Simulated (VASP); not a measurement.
# TaN (P-62m) in VASP: notebook

The runs below take TaN through single point, with PBEsol.

Program: VASP 6.6.1. These are calculated values, not measurements. Logs are shortened: lines on timing, memory, paths and dates and some standing lists are left out, and cuts for length are marked.

### 1 The cell of the first run

It takes space group P-62m (No. 189, hexagonal). The conventional cell has a = 5.127 Å, b = 5.127 Å, c = 2.913 Å, α = 90.00°, β = 90.00°, γ = 120.00°. Within 2.8 Å of Ta (site symmetry -6) lie 6 N at 2.15 Å. Ta (site symmetry -62m) has 3 N at 2.02 Å within 2.7 Å. N (site symmetry m2m) has 5 Ta at 2.02 to 2.15 Å and 4 N at 2.73 Å within 2.8 Å.

### 2 Single point, PBEsol (biaxial strain in the a-b plane: -1.0 %)

File INCAR:

```
SYSTEM = TaN
  PREC = Accurate
  ENCUT = 520
  EDIFF = 1E-7
  ISMEAR = 0
  SIGMA = 0.1
  LREAL = .FALSE.
  LASPH = .TRUE.
  NELM = 100
  ALGO = Normal
  ISIF = 2
  LWAVE = .FALSE.
  LCHARG = .FALSE.
  GGA = PS
  NBANDS = 33
```

File KPOINTS:

```
regular mesh
0
G
  12 12 12
  0 0 0
```

File POSCAR:

```
TaN
1.0
    5.1271316601      0.0000000000      0.0000000000
   -2.5635658301      4.4402262662      0.0000000000
    0.0000000000      0.0000000000      2.9133732627
Ta N
3 3
Direct
    0.3333333333      0.6666666667      0.5000000000
    0.6666666667      0.3333333333      0.5000000000
    0.0000000000      0.0000000000      0.0000000000
    0.3933709397      0.0000000000      0.0000000000
    0.6066290603      0.6066290603      0.0000000000
    0.0000000000      0.3933709397      0.0000000000
```

Potentials or basis: VASP PAW PBE potentials, release 64 (Ta_pv, N).

The run is started by

```sh
$ cat potpaw_PBE.64/Ta_pv/POTCAR potpaw_PBE.64/N/POTCAR > POTCAR
$ mpirun -np 1 vasp_std > vasp.out
```

OUTCAR:

```text
SYSTEM = TaN
   PREC = Accurate
   ENCUT = 520
   EDIFF = 1E-7
   ISMEAR = 0
   LREAL = .FALSE.
   LASPH = .TRUE.
   NELM = 100
   ISIF = 2
   GGA = PS

 ion  position               nearest neighbor table
   1  0.333  0.667  0.500-   4 2.15   4 2.15   6 2.15   6 2.15   5 2.15   5 2.15   2 2.96   2 2.96
                             2 2.96   3 3.30   3 3.30   3 3.30   3 3.30   3 3.30   3 3.30
   2  0.667  0.333  0.500-   6 2.15   6 2.15   4 2.15   4 2.15   5 2.15   5 2.15   1 2.96   1 2.96
                             1 2.96   3 3.30   3 3.30   3 3.30   3 3.30   3 3.30   3 3.30
   3  0.000  0.000  0.000-   5 2.02   4 2.02   6 2.02   2 3.30   1 3.30   1 3.30   2 3.30   2 3.30
                             2 3.30   1 3.30   1 3.30   2 3.30   2 3.30   1 3.30   1 3.30
   4  0.393  0.000  0.000-   3 2.02   1 2.15   1 2.15   2 2.15   2 2.15
   5  0.607  0.607  0.000-   3 2.02   1 2.15   1 2.15   2 2.15   2 2.15
   6  0.000  0.393  0.000-   3 2.02   2 2.15   2 2.15   1 2.15   1 2.15

  LATTYP: Found a hexagonal cell.
 ALAT       =     5.1271316601
 C/A-ratio  =     0.5682267310

  Lattice vectors:

 A1 = (   5.1271316601,   0.0000000000,   0.0000000000)
 A2 = (  -2.5635658301,   4.4402262662,   0.0000000000)
 A3 = (   0.0000000000,   0.0000000000,   2.9133732627)

Analysis of symmetry for initial positions (statically):
=====================================================================
 Subroutine PRICEL returns:
 Original cell was already a primitive cell.

 Routine SETGRP: Setting up the symmetry group for a
 hexagonal supercell.

 Subroutine GETGRP returns: Found 12 space group operations
 (whereof 12 operations were pure point group operations)
 out of a pool of 24 trial point group operations.

The static configuration has the point symmetry D_3h.

Analysis of symmetry for dynamics (positions and initial velocities):
=====================================================================
 Subroutine PRICEL returns:
 Original cell was already a primitive cell.

 Routine SETGRP: Setting up the symmetry group for a
 hexagonal supercell.

 Subroutine GETGRP returns: Found 12 space group operations
 (whereof 12 operations were pure point group operations)
 out of a pool of 24 trial point group operations.

The dynamic configuration has the point symmetry D_3h.

 Subroutine INISYM returns: Found 12 space group operations
 (whereof 12 operations are pure point group operations),
 and found     1 'primitive' translations

----------------------------------------------------------------------------------------

                                     Primitive cell

[... 104 lines left out ...]
   ISIF   =      2    stress and relaxation
   ISYM   =      2    0-nonsym 1-usesym 2-fastsym
   POTIM  = 0.5000    time-step for ionic-motion
   TEBEG  =    0.0;   TEEND  =   0.0 temperature during run
   PSTRESS=    0.0 pullay stress
   NELECT =      48.0000    total number of electrons
   NUPDOWN=      -1.0000    fix difference up-down
   EMIN   =  10.00;   EMAX   =-10.00  energy-range for DOS
   EFERMI =   0.00;   METHOD = LEGACY
   ISMEAR =     0;   SIGMA  =   0.10  broadening in eV -4-tet -1-fermi 0-gaus
   EFERMI_NEDOS =   21; number of points for ismear=-14 and -15
   IALGO  =     38    algorithm
   IMIX   =      4    mixing-type and parameters
     AMIX     =   0.40;   BMIX     =  1.00
     AMIX_MAG =   1.60;   BMIX_MAG =  1.00
  volume/ion in A,a.u.               =      11.05        74.60
  Fermi-wavevector in a.u.,A,eV,Ry     =   1.469817  2.777552 29.393520  2.160363
  Thomas-Fermi vector in A             =   2.585149
   LORBIT       =      0    0 simple, 1 ext, 2 COOP (PROOUT), +10 PAW based schemes
   GGA     = PS    functional components
   LHFCALC =     F    Hartree Fock is set to
   AEXX    =    0.0000 exact exchange contribution
   IVDW    =     0    specifies the selected vdW correction
   LEPSILON=     F    determine dielectric tensor
   LRPA    =     F    only Hartree local field effects (RPA)
 non-spin polarized calculation
 Gauss-broadening in eV      SIGMA  =   0.10
  energy-cutoff  :      520.00
  volume of cell :       66.32
 maximum number of plane-waves:      1822
 NGX is ok and might be reduce to    40

 number of electron      48.0000002 magnetization

 Free energy of the ion-electron system (eV)
  ---------------------------------------------------
  ext. energy  EPLUGINS =         0.00000000
  ---------------------------------------------------
  free energy    TOTEN  =       -71.41260091 eV

  energy without entropy =      -71.41065273  energy(sigma->0) =      -71.41162682

 E-fermi :   8.5192     XC(G=0): -13.3023

 val. band max:        8.5177551959   @ k =   0.2500   0.0000   0.1667
 cond. band min:       8.5497225188   @ k =   0.0000   0.0000   0.3333
 fundamental gap:      0.0319673229
 Fermi energy:         8.5191747453

 k-point     1 :       0.0000    0.0000    0.0000
  band No.  band energies     occupation
      1     -27.7219      2.00000
      2     -27.7219      2.00000
      3     -27.3368      2.00000
      4     -27.3368      2.00000
      5     -27.1706      2.00000
      6     -27.0437      2.00000
[... 853 lines left out ...]
     32      12.2610      0.00000
     33      12.4658      0.00000

 [... further k-points ...]

------------------------ aborting loop because EDIFF is reached ----------------------------------------

  FORCE on cell =-STRESS in cart. coord.  units (eV):
  Direction    XX          YY          ZZ          XY          YZ          ZX
  --------------------------------------------------------------------------------------
  -------------------------------------------------------------------------------------
  Total        3.4502171      3.4502171      0.1532448     -0.0000000      0.0000000     -0.0000000
  in kB       83.3453371     83.3453371      3.7018652     -0.0000000      0.0000000     -0.0000000
  external PRESSURE =      56.7975131 kB  Pullay stress =       0.0000000 kB

 VOLUME and BASIS-vectors are now :
 -----------------------------------------------------------------------------
  energy-cutoff  :      520.00
  volume of cell :       66.32
      direct lattice vectors                 reciprocal lattice vectors
     5.127131660  0.000000000  0.000000000     0.195040827  0.112606874  0.000000000
    -2.563565830  4.440226266  0.000000000     0.000000000  0.225213748  0.000000000
     0.000000000  0.000000000  2.913373263     0.000000000  0.000000000  0.343244723

 POSITION                                       TOTAL-FORCE (eV/Angst)
 -----------------------------------------------------------------------------------
     -0.00000      2.96015      1.45669         0.000000      0.000000      0.000000
      2.56357      1.48008      1.45669         0.000000      0.000000      0.000000
      0.00000      0.00000      0.00000         0.000000      0.000000      0.000000
      2.01686      0.00000      0.00000         0.173713     -0.000000      0.000000
      1.55513      2.69357      0.00000        -0.086857     -0.150440     -0.000000
     -1.00843      1.74666      0.00000        -0.086857      0.150440      0.000000
 -----------------------------------------------------------------------------------
    total drift:                               -0.000001     -0.000002      0.000000

  FREE ENERGIE OF THE ION-ELECTRON SYSTEM (eV)
  ---------------------------------------------------
  free  energy   TOTEN  =       -71.4126009086 eV

  energy  without entropy=      -71.4106527259  energy(sigma->0) =      -71.41162682
```

OSZICAR:

```text
N       E                     dE             d eps       ncg     rms          rms(c)
DAV:   1     0.445711495489E+03    0.44571E+03   -0.25923E+04  8778   0.153E+03
DAV:   2    -0.512910762578E+02   -0.49700E+03   -0.47324E+03 10056   0.452E+02
DAV:   3    -0.800630756922E+02   -0.28772E+02   -0.28312E+02 10782   0.105E+02
DAV:   4    -0.806117532996E+02   -0.54868E+00   -0.54528E+00 10925   0.144E+01
DAV:   5    -0.806239431792E+02   -0.12190E-01   -0.12175E-01 11385   0.172E+00    0.461E+01
DAV:   6    -0.716998287366E+02    0.89241E+01   -0.43082E+01 11275   0.360E+01    0.196E+01
DAV:   7    -0.714979459127E+02    0.20188E+00   -0.20546E+00 10853   0.789E+00    0.111E+01
DAV:   8    -0.714280990439E+02    0.69847E-01   -0.34953E-01 10725   0.358E+00    0.982E-01
DAV:   9    -0.714134800958E+02    0.14619E-01   -0.38229E-02 11213   0.149E+00    0.351E-01
DAV:  10    -0.714128491813E+02    0.63091E-03   -0.10810E-02 10534   0.533E-01    0.190E-01
DAV:  11    -0.714126319745E+02    0.21721E-03   -0.20562E-03 11086   0.280E-01    0.413E-02
DAV:  12    -0.714126009417E+02    0.31033E-04   -0.17590E-04 10783   0.795E-02    0.148E-02
DAV:  13    -0.714126009141E+02    0.27616E-07   -0.10094E-05 10464   0.189E-02    0.435E-03
DAV:  14    -0.714126009086E+02    0.54952E-08   -0.37608E-07  9527   0.429E-03
   1 F= -.71412601E+02 E0= -.71411627E+02  d E =-.194818E-02
```

stdout:

```text
POSCAR found type information on POSCAR TaN
 POSCAR found :  2 types and       6 ions
 scaLAPACK will be used
 -----------------------------------------------------------------------------
|                                                                             |
|                                                                             |
|     You enforced a specific xc type in the INCAR file but a different       |
|     I HOPE YOU KNOW WHAT YOU ARE DOING!                                     |
|                                                                             |
 -----------------------------------------------------------------------------

 LDA part: xc-table for (Slater+PW92), standard interpolation
 POSCAR, INCAR and KPOINTS ok, starting setup
 FFT: planning ... GRIDC
 FFT: planning ... GRID_SOFT
 FFT: planning ... GRID
 WAVECAR not read
 entering main loop
```

It took 2.4 min on 1 thread of Intel Xeon 6975P-C (Granite Rapids), shared host; peak memory 0.35 GiB.

What came out:

```
Free energy            : -71.4126 eV
Pressure               : 5.7 GPa
Largest force          : 0.174 eV/Å
Band gap on the k mesh : zero (bands 24 and 25 overlap by 3.16 eV)
```

Forces on the atoms (eV/Å):
```
Ta   0.000  0.000  0.000
Ta   0.000  0.000  0.000
Ta   0.000  0.000  0.000
N    0.174  0.000  0.000
N   -0.087 -0.150  0.000
N   -0.087  0.150  0.000
```

Levels at points of the mesh, in eV from the Fermi level:
```tsv
k point	band 22	band 23	band 24	band 25	band 26	band 27
(0.00, 0.00, 0.00)	-3.51	-1.90	-0.98	-0.98	0.37	0.37
(0.50, 0.00, 0.00)	-3.93	-2.91	-2.74	1.11	1.72	1.93
(0.00, 0.00, 0.50)	-3.02	-3.02	1.79	1.99	1.99	2.27
(0.50, 0.00, 0.50)	-3.43	-2.12	-1.00	0.46	1.37	3.32
```

Caveat: the cell differs from its parent crystal (biaxial strain in the a-b plane: -1.0 %); the stress differs along the axes, from 0 to 8 GPa; the PAW data sets were made with another functional, which shifts forces and pressure a little; spin-orbit coupling is left out, which moves the levels of the heavy elements.

### 3 Single point, PBEsol

This run uses another cell than the first one, of 11.21 Å³/atom.

File INCAR:

```
  PREC = Accurate
  ENCUT = 520
  EDIFF = 1E-7
  ISMEAR = 0
  SIGMA = 0.1
  LREAL = F
  LASPH = T
  NELM = 60
  ALGO = Normal
  ISIF = 2
  LWAVE = F
  LCHARG = F
  GGA = PS
  NBANDS = 33
```

File KPOINTS:

```
Automatic mesh
0
Gamma
  12 12 12
```

POSCAR, as its differences from that of step 2:

```diff
@@ -2,5 +2,5 @@
 1.0
-    5.1271316601      0.0000000000      0.0000000000
-   -2.5635658301      4.4402262662      0.0000000000
-    0.0000000000      0.0000000000      2.9133732627
+    5.1789208688      0.0000000000      0.0000000000
+   -2.5894604344      4.4850770366      0.0000000000
+    0.0000000000      0.0000000000      2.8959972790
 Ta N
```

Potentials or basis: VASP PAW PBE potentials, release 64 (Ta_pv, N).

The run is started by

```sh
$ cat potpaw_PBE.64/Ta_pv/POTCAR potpaw_PBE.64/N/POTCAR > POTCAR
$ mpirun -np 1 vasp_std > vasp.out
```

OUTCAR:

```text
PREC = Accurate
   ENCUT = 520
   EDIFF = 1E-7
   ISMEAR = 0
   LREAL = F
   LASPH = T
   NELM = 60
   ISIF = 2
   GGA = PS

 ion  position               nearest neighbor table
   1  0.333  0.667  0.500-   4 2.15   4 2.15   6 2.15   6 2.15   5 2.15   5 2.15   2 2.99   2 2.99
                             2 2.99   3 3.32   3 3.32   3 3.32   3 3.32   3 3.32   3 3.32
   2  0.667  0.333  0.500-   6 2.15   6 2.15   4 2.15   4 2.15   5 2.15   5 2.15   1 2.99   1 2.99
                             1 2.99   3 3.32   3 3.32   3 3.32   3 3.32   3 3.32   3 3.32
   3  0.000  0.000  0.000-   4 2.04   5 2.04   6 2.04   2 3.32   1 3.32   1 3.32   2 3.32   2 3.32
                             2 3.32   1 3.32   1 3.32   2 3.32   2 3.32   1 3.32   1 3.32
   4  0.393  0.000  0.000-   3 2.04   1 2.15   1 2.15   2 2.15   2 2.15
   5  0.607  0.607  0.000-   3 2.04   1 2.15   1 2.15   2 2.15   2 2.15
   6  0.000  0.393  0.000-   3 2.04   2 2.15   2 2.15   1 2.15   1 2.15

  LATTYP: Found a hexagonal cell.
 ALAT       =     5.1789208688
 C/A-ratio  =     0.5591893277

  Lattice vectors:

 A1 = (   5.1789208688,   0.0000000000,   0.0000000000)
 A2 = (  -2.5894604344,   4.4850770366,   0.0000000000)
 A3 = (   0.0000000000,   0.0000000000,   2.8959972790)

Analysis of symmetry for initial positions (statically):
=====================================================================
 Subroutine PRICEL returns:
 Original cell was already a primitive cell.

 Routine SETGRP: Setting up the symmetry group for a
 hexagonal supercell.

 Subroutine GETGRP returns: Found 12 space group operations
 (whereof 12 operations were pure point group operations)
 out of a pool of 24 trial point group operations.

The static configuration has the point symmetry D_3h.

Analysis of symmetry for dynamics (positions and initial velocities):
=====================================================================
 Subroutine PRICEL returns:
 Original cell was already a primitive cell.

 Routine SETGRP: Setting up the symmetry group for a
 hexagonal supercell.

 Subroutine GETGRP returns: Found 12 space group operations
 (whereof 12 operations were pure point group operations)
 out of a pool of 24 trial point group operations.

[... 134 lines left out ...]
   LHFCALC =     F    Hartree Fock is set to
   AEXX    =    0.0000 exact exchange contribution
   IVDW    =     0    specifies the selected vdW correction
   LEPSILON=     F    determine dielectric tensor
   LRPA    =     F    only Hartree local field effects (RPA)
 non-spin polarized calculation
 Gauss-broadening in eV      SIGMA  =   0.10
  energy-cutoff  :      520.00
  volume of cell :       67.27
 maximum number of plane-waves:      1836
 NGX is ok and might be reduce to    40

 number of electron      48.0000000 magnetization

 Free energy of the ion-electron system (eV)
  ---------------------------------------------------
  ext. energy  EPLUGINS =         0.00000000
  ---------------------------------------------------
  free energy    TOTEN  =       -71.45037027 eV

  energy without entropy =      -71.44813307  energy(sigma->0) =      -71.44925167

 E-fermi :   8.3872     XC(G=0): -13.2242

 val. band max:        8.3571004740   @ k =   0.2500  -0.0000   0.1667
 cond. band min:       8.3962908670   @ k =   0.1667  -0.0000   0.0000
 fundamental gap:      0.0391903930
 Fermi energy:         8.3872073731

 k-point     1 :       0.0000    0.0000    0.0000
  band No.  band energies     occupation
      1     -27.8737      2.00000
      2     -27.8737      2.00000
      3     -27.5096      2.00000
      4     -27.5096      2.00000
      5     -27.3182      2.00000
      6     -27.2052      2.00000
[... 853 lines left out ...]
     32      12.0346      0.00000
     33      12.2418      0.00000

 [... further k-points ...]

------------------------ aborting loop because EDIFF is reached ----------------------------------------

  FORCE on cell =-STRESS in cart. coord.  units (eV):
  Direction    XX          YY          ZZ          XY          YZ          ZX
  --------------------------------------------------------------------------------------
  -------------------------------------------------------------------------------------
  Total        0.3849504      0.3849504      0.3373919      0.0000000      0.0000000      0.0000000
  in kB        9.1687058      9.1687058      8.0359619      0.0000000      0.0000000      0.0000000
  external PRESSURE =       8.7911245 kB  Pullay stress =       0.0000000 kB

 VOLUME and BASIS-vectors are now :
 -----------------------------------------------------------------------------
  energy-cutoff  :      520.00
  volume of cell :       67.27
      direct lattice vectors                 reciprocal lattice vectors
     5.178920869  0.000000000  0.000000000     0.193090419  0.111480805  0.000000000
    -2.589460434  4.485077037  0.000000000     0.000000000  0.222961611  0.000000000
     0.000000000  0.000000000  2.895997279     0.000000000  0.000000000  0.345304192

 POSITION                                       TOTAL-FORCE (eV/Angst)
 -----------------------------------------------------------------------------------
     -0.00000      2.99005      1.44800        -0.000000     -0.000000     -0.000000
      2.58946      1.49503      1.44800        -0.000000     -0.000000     -0.000000
      0.00000      0.00000      0.00000        -0.000000     -0.000000     -0.000000
      2.03724      0.00000      0.00000         0.009099     -0.000000      0.000000
      1.57084      2.72078      0.00000        -0.004549     -0.007880      0.000000
     -1.01862      1.76430      0.00000        -0.004549      0.007880     -0.000000
 -----------------------------------------------------------------------------------
    total drift:                               -0.000002     -0.000003      0.000000

  FREE ENERGIE OF THE ION-ELECTRON SYSTEM (eV)
  ---------------------------------------------------
  free  energy   TOTEN  =       -71.4503702685 eV

  energy  without entropy=      -71.4481330732  energy(sigma->0) =      -71.44925167
```

stdout:

```text
POSCAR found type information on POSCAR TaN
 POSCAR found :  2 types and       6 ions
 scaLAPACK will be used
 -----------------------------------------------------------------------------
|                                                                             |
|                                                                             |
|     You enforced a specific xc type in the INCAR file but a different       |
|     I HOPE YOU KNOW WHAT YOU ARE DOING!                                     |
|                                                                             |
 -----------------------------------------------------------------------------

 LDA part: xc-table for (Slater+PW92), standard interpolation
 POSCAR, INCAR and KPOINTS ok, starting setup
 FFT: planning ... GRIDC
 FFT: planning ... GRID_SOFT
 FFT: planning ... GRID
 WAVECAR not read
 entering main loop
```

Wall time 1.8 min (1 thread of Intel Xeon 6975P-C (Granite Rapids), shared host); peak memory 0.35 GiB.

What came out:

* Free energy: -71.4504 eV
* Pressure: 0.9 GPa
* Largest force: 0.009 eV/Å
* Band gap on the k mesh: zero (bands 24 and 25 overlap by 3.21 eV)

Forces on the atoms (eV/Å):
```
Ta   0.000  0.000  0.000
Ta   0.000  0.000  0.000
Ta   0.000  0.000  0.000
N    0.009  0.000  0.000
N   -0.005 -0.008  0.000
N   -0.005  0.008  0.000
```

Stress tensor (GPa, compression positive):
```
0.92 0.00 0.00
0.00 0.92 0.00
0.00 0.00 0.80
```

Levels at points of the mesh, in eV from the Fermi level:
```tsv
k point	band 22	band 23	band 24	band 25	band 26	band 27
(0.00, 0.00, 0.00)	-3.41	-2.04	-1.02	-1.02	0.50	0.50
(0.50, 0.00, 0.00)	-4.00	-2.96	-2.76	1.16	1.73	1.85
(0.00, 0.00, 0.50)	-3.01	-3.01	1.85	1.85	1.97	2.12
(0.50, 0.00, 0.50)	-3.40	-2.06	-1.06	0.42	1.29	3.21
```

Caveat: the PAW data sets were made with another functional, which shifts forces and pressure a little; spin-orbit coupling is left out, which moves the levels of the heavy elements.

The gap in the log of VASP goes by the Fermi energy; the results here count the filled bands.